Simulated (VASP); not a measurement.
A run of VASP 6.6.1 is set up as follows.

The input INCAR:

```
SYSTEM = Si
PREC = Accurate ; ENCUT = 500
EDIFF = 1E-7 ; ISMEAR = 0
SIGMA = 0.02 ; LREAL = .False.
LASPH = .True. ; NELM = 120
ALGO = Normal ; ISIF = 3
LWAVE = .False. ; LCHARG = .False.
GGA = CA ; IBRION = 2
NSW = 100 ; EDIFFG = -0.005
GGA_COMPAT = .False. ; NELMIN = 4
```

Contents of KPOINTS:

```
Automatic mesh
0
Gamma
  12 12 12
  0 0 0
```

POSCAR

```
Si
1.0
    0.0000000000      2.7009711365      2.7009711365
    2.7009711365      0.0000000000      2.7009711365
    2.7009711365      2.7009711365      0.0000000000
Si
2
Direct
    0.7500000000      0.7500000000      0.7500000000
    0.5000000000      0.5000000000      0.5000000000
```

Potentials or basis: VASP PAW LDA potentials, release 64 (Si).

Launch:

```bash
$ cat potpaw_LDA.64/Si/POTCAR > POTCAR
$ mpirun -np 1 vasp_std > vasp.out
```

Question: What does it give for the relaxed cell?

Answer: a = 3.821 Å, b = 3.821 Å, c = 3.821 Å, α = 60.00°, β = 60.00°, γ = 60.00°.

Question: What does it give for the relaxed volume?

Answer: 19.72 Å³/atom.

Final structure:
```xyz
2
Lattice="0.0000 2.7017 2.7017 2.7017 0.0000 2.7017 2.7017 2.7017 0.0000" Properties=species:S:1:pos:R:3 pbc="T T T"
Si    4.0526    4.0526    4.0526
Si    2.7017    2.7017    2.7017
```

Run time: the LDA cell relaxation behind this (2 atoms in its input) took 14 s (wall time) on one MPI rank of Intel Xeon 8481C. The host was shared with other jobs, which can slow a run.
